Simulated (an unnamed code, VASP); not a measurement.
## SnTe in VASP and in the unnamed code

The input INCAR:

```
PREC = Accurate ; ENCUT = 520
EDIFF = 1E-7 ; ISMEAR = 0
SIGMA = 0.03 ; LREAL = F
LASPH = T ; NELM = 80
ALGO = Normal ; ISIF = 2
LWAVE = F ; LCHARG = F
GGA = PE ; NBANDS = 17
```

Contents of KPOINTS:

```
Automatic mesh
0
Gamma
  10 10 10
```

The input POSCAR:

```
SnTe
1.0
    0.0000000000      3.2597131673      3.2597131673
    3.2597131673      0.0000000000      3.2597131673
    3.2597131673      3.2597131673      0.0000000000
Sn Te
1 1
Direct
    0.0000000000      0.0000000000      0.0000000000
    0.5000000000      0.5000000000      0.5000000000
```

Input for the unnamed code:

```yaml
crystal:
  lattice:
    - [0.0, 3.2597131673, 3.2597131673]
    - [3.2597131673, 0.0, 3.2597131673]
    - [3.2597131673, 3.2597131673, 0.0]
  atoms:
    - { symbol: Sn, position: [0.0, 0.0, 0.0] }
    - { symbol: Te, position: [0.5, 0.5, 0.5] }
basis:
  ecutwfc: 420
kpoints:
  mp_grid: { grid: [10, 10, 10] }
hamiltonian:
  xc: pbe
scf:
  occupations: { method: gaussian, width: 0.03 }
output:
  forces: true
  stress: true
  eigenvalues: true
```

Change from the starting cell: mode 1 frozen in at +0.000 Å, equal normal strain along x, y and z +0.0167.

Alike in both runs: task single point; functional PBE; k mesh 10 × 10 × 10; occupations gaussian, width 0.03 eV; no spin polarisation.

```csv
,VASP,unnamed code
version,VASP 6.6.1,unnamed code
potentials or method,"VASP PAW PBE potentials, release 64 (Sn_d, Te)","scalar-relativistic, plane waves, PAW"
plane-wave cutoff (eV),520,420
valence electrons in the cell,20,30
```

|  | VASP | unnamed code | unnamed code less VASP |
| --- | --- | --- | --- |
| gap on the k mesh at the Fermi level (eV) | 0.18 | 0.19 | +0.001 |
| least direct gap on the mesh (eV) | 0.18 | 0.19 | +0.001 |
| pressure (GPa) | -1.9 | -1.8 | +0.03 |

VASP's potentials hold 20 valence electrons a cell and the unnamed code's 30, so a difference there can come from the potentials and not from the codes.

Spin-orbit coupling is off throughout.

Cost of the runs:

|  | VASP | unnamed code |
| --- | --- | --- |
| wall time | not given | 4.2 s |
| run on | 1 core | 1 thread |
| processor | Intel Xeon 6975P-C (Granite Rapids) | Arm Neoverse V1 |
| launch command | `mpirun -np 1 vasp_std > vasp.out` | `dft run input.yaml --threads 1 --pin off --max-ram 2048MiB --backend cpu --events-out ev --progress --plain --runs-dir out` |

Each run was timed once on a shared host, so it is rough. A run may also have computed things that aren't shown. The unnamed code was a development build. These times show the scale of the cost.
